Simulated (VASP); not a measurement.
# EuMn (P4/mmm) in VASP: single point with PBE+U

Aim: the single point of EuMn with PBE+U.

All numbers are computed with VASP 6.6.1; they aren't measurements. Logs are shortened: lines on timing, memory, paths and dates and some standing lists are left out, and cuts for length are marked.

### 1 The cell of the first run

It takes space group P4/mmm (No. 123, tetragonal). Conventional cell: a = 3.760 Å, b = 3.760 Å, c = 3.872 Å, α = 90.00°, β = 90.00°, γ = 90.00°. Eu (site symmetry 4/mmm) has 8 Mn at 3.29 Å and 6 Eu at 3.76 to 3.87 Å within 4.3 Å. Mn (site symmetry 4/mmm) has 8 Eu at 3.29 Å and 6 Mn at 3.76 to 3.87 Å within 4.3 Å.

### 2 Single point, PBE+U, collinear spin, ferrimagnetic start

The input, INCAR:

```
PREC = Accurate ; ENCUT = 520
EDIFF = 1E-6 ; ISMEAR = 0
SIGMA = 0.05 ; LREAL = False
LASPH = True ; NELM = 150
ALGO = Normal ; ISIF = 2
LWAVE = False ; LCHARG = False
ISPIN = 2 ; MAGMOM = 7.78 -4.41
LORBIT = 11 ; LMAXMIX = 6
LDAU = True ; LDAUTYPE = 2
LDAUL = 3 -1 ; LDAUU = 6 0
LDAUJ = 0 0 ; LDAUPRINT = 1
GGA = PE ; NBANDS = 26
```

The input, KPOINTS:

```
Automatic mesh
0
Gamma
  8 8 8
```

The input, POSCAR:

```
EuMn
1.0
    3.7595588182      0.0000000000      0.0000000000
    0.0000000000      3.8723455827      0.0000000000
    0.0000000000      0.0000000000      3.7595588182
Eu Mn
1 1
Direct
    0.0000000000      0.0000000000      0.0000000000
    0.5000000000      0.5000000000      0.5000000000
```

Potentials or basis: VASP PAW PBE potentials, release 64 (Eu, Mn_pv).

Launch:

```bash
$ cat potpaw_PBE.64/Eu/POTCAR potpaw_PBE.64/Mn_pv/POTCAR > POTCAR
$ mpirun -np 1 vasp_std > vasp.out
```

OUTCAR:

```text
PREC = Accurate
   ENCUT = 520
   EDIFF = 1E-6
   ISMEAR = 0
   LREAL = False
   LASPH = True
   NELM = 150
   ISIF = 2
   ISPIN = 2
   LORBIT = 11
   GGA = PE

 ion  position               nearest neighbor table
   1  0.000  0.000  0.000-   2 3.29   2 3.29   2 3.29   2 3.29   2 3.29   2 3.29   2 3.29   2 3.29

   2  0.500  0.500  0.500-   1 3.29   1 3.29   1 3.29   1 3.29   1 3.29   1 3.29   1 3.29   1 3.29

  LATTYP: Found a simple tetragonal cell.
 ALAT       =     3.7595588182
 C/A-ratio  =     1.0300000000

  Lattice vectors:

 A1 = (  -3.7595588182,   0.0000000000,   0.0000000000)
 A2 = (   0.0000000000,   0.0000000000,   3.7595588182)
 A3 = (   0.0000000000,   3.8723455827,   0.0000000000)

Analysis of symmetry for initial positions (statically):
=====================================================================
 Subroutine PRICEL returns:
 Original cell was already a primitive cell.

 Routine SETGRP: Setting up the symmetry group for a
 simple tetragonal supercell.

 Subroutine GETGRP returns: Found 16 space group operations
 (whereof 16 operations were pure point group operations)
 out of a pool of 16 trial point group operations.

The static configuration has the point symmetry D_4h.

Analysis of symmetry for dynamics (positions and initial velocities):
=====================================================================
 Subroutine PRICEL returns:
 Original cell was already a primitive cell.

 Routine SETGRP: Setting up the symmetry group for a
 simple tetragonal supercell.

 Subroutine GETGRP returns: Found 16 space group operations
 (whereof 16 operations were pure point group operations)
 out of a pool of 16 trial point group operations.

The dynamic configuration has the point symmetry D_4h.

Analysis of structural, dynamic, and magnetic symmetry:
=====================================================================
 Subroutine PRICEL returns:
 Original cell was already a primitive cell.

 Routine SETGRP: Setting up the symmetry group for a
 simple tetragonal supercell.

 Subroutine GETGRP returns: Found 16 space group operations
 (whereof 16 operations were pure point group operations)
 out of a pool of 16 trial point group operations.

The overall configuration has the point symmetry D_4h.

 Subroutine INISYM returns: Found 16 space group operations
 (whereof 16 operations are pure point group operations),
 and found     1 'primitive' translations

----------------------------------------------------------------------------------------

                                     Primitive cell

  volume of cell :      54.7328

  direct lattice vectors                    reciprocal lattice vectors
[... 116 lines left out ...]
   GGA     = PE    functional components
   LHFCALC =     F    Hartree Fock is set to
   AEXX    =    0.0000 exact exchange contribution
   IVDW    =     0    specifies the selected vdW correction
   LEPSILON=     F    determine dielectric tensor
   LRPA    =     F    only Hartree local field effects (RPA)
 spin polarized calculation
 Gauss-broadening in eV      SIGMA  =   0.05
  energy-cutoff  :      520.00
  volume of cell :       54.73
 maximum number of plane-waves:      1500
 NGX is ok and might be reduce to    28

atom =   1  type =  1  l = 3

 onsite density matrix

spin component  1

  0.9664 -0.0000  0.0023  0.0000  0.0000  0.0000 -0.0000
 -0.0000  0.9663  0.0000  0.0000 -0.0000 -0.0000 -0.0000
  0.0023  0.0000  0.9652  0.0000 -0.0000 -0.0000  0.0000
  0.0000  0.0000  0.0000  0.9692  0.0000  0.0004 -0.0000
  0.0000 -0.0000 -0.0000  0.0000  0.9663  0.0000 -0.0018
  0.0000 -0.0000 -0.0000  0.0004  0.0000  0.9652  0.0000
 -0.0000 -0.0000  0.0000 -0.0000 -0.0018  0.0000  0.9681

spin component  2

  0.0005  0.0000 -0.0000 -0.0000 -0.0000 -0.0000 -0.0000
  0.0000  0.0010 -0.0000 -0.0000  0.0000  0.0000  0.0000
 -0.0000 -0.0000  0.0005 -0.0000  0.0000  0.0000 -0.0000
 -0.0000 -0.0000 -0.0000  0.0005 -0.0000  0.0000  0.0000
 -0.0000  0.0000  0.0000 -0.0000  0.0005 -0.0000  0.0000
 -0.0000  0.0000  0.0000  0.0000 -0.0000  0.0005 -0.0000
 -0.0000  0.0000 -0.0000  0.0000  0.0000 -0.0000  0.0005

 occupancies and eigenvectors

  o =  0.0005  v =  0.0000  0.0000  0.0000  0.0000  0.0000  0.0000  0.0000  0.0000 -0.0000  0.0000 -0.0002 -0.7397  0.0000  0.6730      0.0000  0.0000  0.0000  0.0000  0.0000  0.0000  0.0000  0.0000  0.0000  0.0000  0.0000  0.0000  0.0000  0.0000
  o =  0.0005  v =  0.0000  0.0000  0.0000  0.0000  0.0000  0.0000  0.0000 -0.0000 -0.0000 -0.0000 -0.9850  0.0001  0.1727 -0.0001      0.0000  0.0000  0.0000  0.0000  0.0000  0.0000  0.0000  0.0000  0.0000  0.0000  0.0000  0.0000  0.0000  0.0000
  o =  0.0005  v =  0.0000  0.0000  0.0000  0.0000  0.0000  0.0000  0.0000 -0.7906 -0.0000 -0.6124  0.0000 -0.0000 -0.0000  0.0000      0.0000  0.0000  0.0000  0.0000  0.0000  0.0000  0.0000  0.0000  0.0000  0.0000  0.0000  0.0000  0.0000  0.0000
  o =  0.0005  v =  0.0000  0.0000  0.0000  0.0000  0.0000  0.0000  0.0000 -0.0000  0.0000  0.0000 -0.0001 -0.6730 -0.0006 -0.7397      0.0000  0.0000  0.0000  0.0000  0.0000  0.0000  0.0000  0.0000  0.0000  0.0000  0.0000  0.0000  0.0000  0.0000
  o =  0.0005  v =  0.0000  0.0000  0.0000  0.0000  0.0000  0.0000  0.0000  0.0000  0.0000 -0.0000  0.1727 -0.0004  0.9850 -0.0005      0.0000  0.0000  0.0000  0.0000  0.0000  0.0000  0.0000  0.0000  0.0000  0.0000  0.0000  0.0000  0.0000  0.0000
  o =  0.0006  v =  0.0000  0.0000  0.0000  0.0000  0.0000  0.0000  0.0000 -0.6124  0.0000  0.7906  0.0000  0.0000  0.0000  0.0000      0.0000  0.0000  0.0000  0.0000  0.0000  0.0000  0.0000  0.0000  0.0000  0.0000  0.0000  0.0000  0.0000  0.0000
  o =  0.0010  v =  0.0000  0.0000  0.0000  0.0000  0.0000  0.0000  0.0000 -0.0000 -1.0000  0.0000  0.0000 -0.0000 -0.0000 -0.0000      0.0000  0.0000  0.0000  0.0000  0.0000  0.0000  0.0000  0.0000  0.0000  0.0000  0.0000  0.0000  0.0000  0.0000
  o =  0.9634  v =  0.6124  0.0000 -0.7906 -0.0000 -0.0000 -0.0000  0.0000  0.0000  0.0000  0.0000  0.0000  0.0000  0.0000  0.0000      0.0000  0.0000  0.0000  0.0000  0.0000  0.0000  0.0000  0.0000  0.0000  0.0000  0.0000  0.0000  0.0000  0.0000
  o =  0.9652  v =  0.0000  0.0000  0.0000  0.0920 -0.2960 -0.9324 -0.1858  0.0000  0.0000  0.0000  0.0000  0.0000  0.0000  0.0000      0.0000  0.0000  0.0000  0.0000  0.0000  0.0000  0.0000  0.0000  0.0000  0.0000  0.0000  0.0000  0.0000  0.0000
  o =  0.9652  v =  0.0000 -0.0000  0.0000  0.0343  0.7935 -0.3478  0.4983  0.0000  0.0000  0.0000  0.0000  0.0000  0.0000  0.0000      0.0000  0.0000  0.0000  0.0000  0.0000  0.0000  0.0000  0.0000  0.0000  0.0000  0.0000  0.0000  0.0000  0.0000
  o =  0.9663  v =  0.0000 -1.0000  0.0000 -0.0000 -0.0000 -0.0000 -0.0000  0.0000  0.0000  0.0000  0.0000  0.0000  0.0000  0.0000      0.0000  0.0000  0.0000  0.0000  0.0000  0.0000  0.0000  0.0000  0.0000  0.0000  0.0000  0.0000  0.0000  0.0000
  o =  0.9681  v = -0.7906  0.0000 -0.6124 -0.0000 -0.0000 -0.0000  0.0000  0.0000  0.0000  0.0000  0.0000  0.0000  0.0000  0.0000      0.0000  0.0000  0.0000  0.0000  0.0000  0.0000  0.0000  0.0000  0.0000  0.0000  0.0000  0.0000  0.0000  0.0000
  o =  0.9692  v =  0.0000 -0.0000 -0.0000  0.7183  0.3681  0.0709 -0.5862  0.0000  0.0000  0.0000  0.0000  0.0000  0.0000  0.0000      0.0000  0.0000  0.0000  0.0000  0.0000  0.0000  0.0000  0.0000  0.0000  0.0000  0.0000  0.0000  0.0000  0.0000
  o =  0.9692  v =  0.0000 -0.0000  0.0000  0.6888 -0.3838  0.0680  0.6112  0.0000  0.0000  0.0000  0.0000  0.0000  0.0000  0.0000      0.0000  0.0000  0.0000  0.0000  0.0000  0.0000  0.0000  0.0000  0.0000  0.0000  0.0000  0.0000  0.0000  0.0000

 number of electron      30.0000019 magnetization       3.5016133

 Free energy of the ion-electron system (eV)
  ---------------------------------------------------
  ext. energy  EPLUGINS =         0.00000000
  ---------------------------------------------------
  free energy    TOTEN  =       -18.77678245 eV

  energy without entropy =      -18.77373737  energy(sigma->0) =      -18.77525991

 E-fermi :   3.4296     XC(G=0):  -9.9053

 val. band max:        3.4225857243   @ k =   0.5000   0.2500   0.3750
 cond. band min:       3.4299269297   @ k =   0.3750   0.3750   0.2500
 fundamental gap:      0.0073412054
 Fermi energy:         3.4295713658

 spin component 1

 k-point     1 :       0.0000    0.0000    0.0000
  band No.  band energies     occupation
      1     -42.6026      1.00000
      2     -42.5927      1.00000
      3     -42.5927      1.00000
      4     -36.8011      1.00000
      5     -15.6286      1.00000
      6     -15.5985      1.00000
[... 1385 lines left out ...]
     25      12.6812      0.00000
     26      12.7176      0.00000

 [... further k-points ...]

------------------------ aborting loop because EDIFF is reached ----------------------------------------

  FORCE on cell =-STRESS in cart. coord.  units (eV):
  Direction    XX          YY          ZZ          XY          YZ          ZX
  --------------------------------------------------------------------------------------
  -------------------------------------------------------------------------------------
  Total       -0.1744200     -0.2664472     -0.1744200      0.0000000      0.0000000      0.0000000
  in kB       -5.1057444     -7.7996268     -5.1057444      0.0000000      0.0000000      0.0000000
  external PRESSURE =      -6.0037052 kB  Pullay stress =       0.0000000 kB

 VOLUME and BASIS-vectors are now :
 -----------------------------------------------------------------------------
  energy-cutoff  :      520.00
  volume of cell :       54.73
      direct lattice vectors                 reciprocal lattice vectors
     3.759558818  0.000000000  0.000000000     0.265988657  0.000000000  0.000000000
     0.000000000  3.872345583  0.000000000     0.000000000  0.258241414  0.000000000
     0.000000000  0.000000000  3.759558818     0.000000000  0.000000000  0.265988657

 POSITION                                       TOTAL-FORCE (eV/Angst)
 -----------------------------------------------------------------------------------
      0.00000      0.00000      0.00000         0.000000      0.000000      0.000000
      1.87978      1.93617      1.87978         0.000000      0.000000      0.000000
 -----------------------------------------------------------------------------------
    total drift:                                0.000000      0.000000      0.000000

  FREE ENERGIE OF THE ION-ELECTRON SYSTEM (eV)
  ---------------------------------------------------
  free  energy   TOTEN  =       -18.7767824477 eV

  energy  without entropy=      -18.7737373664  energy(sigma->0) =      -18.77525991

 total charge

# of ion       s       p       d       f       tot
--------------------------------------------------
    1        2.068   5.738   0.343   6.763  14.912
    2        0.371   6.094   4.928   0.000  11.392
--------------------------------------------------
tot          2.439  11.831   5.271   6.763  26.304

 magnetization (x)

# of ion       s       p       d       f       tot
--------------------------------------------------
    1        0.009  -0.108   0.169   6.755   6.826
    2       -0.068   0.027  -3.827   0.000  -3.869
--------------------------------------------------
tot         -0.059  -0.081  -3.658   6.755   2.957
```

Wall time 7.9 min (1 thread of Oxide Virtual Turin-like, shared host); peak memory 0.29 GiB.

What came out:

| Property | Result |
| --- | --- |
| Free energy | -18.7768 eV |
| Pressure | -0.6 GPa |
| Net moment | 3.50 μB per cell |
| Site moments | Eu +6.83; Mn -3.87 μB |
| Valence electrons inside the program's atomic spheres | Eu 14.91; Mn 11.39 |

Eigenvalues of the final occupation matrices:
```tsv
site	spin	trace	eigenvalues
site 1 f	1	6.77	0.96 0.97 0.97 0.97 0.97 0.97 0.97
site 1 f	2	0.00	0.00 0.00 0.00 0.00 0.00 0.00 0.00
```

Caveat: spin-orbit coupling is left out, which moves the levels of the heavy elements. The state reached can hang on the start; a lower one may exist.
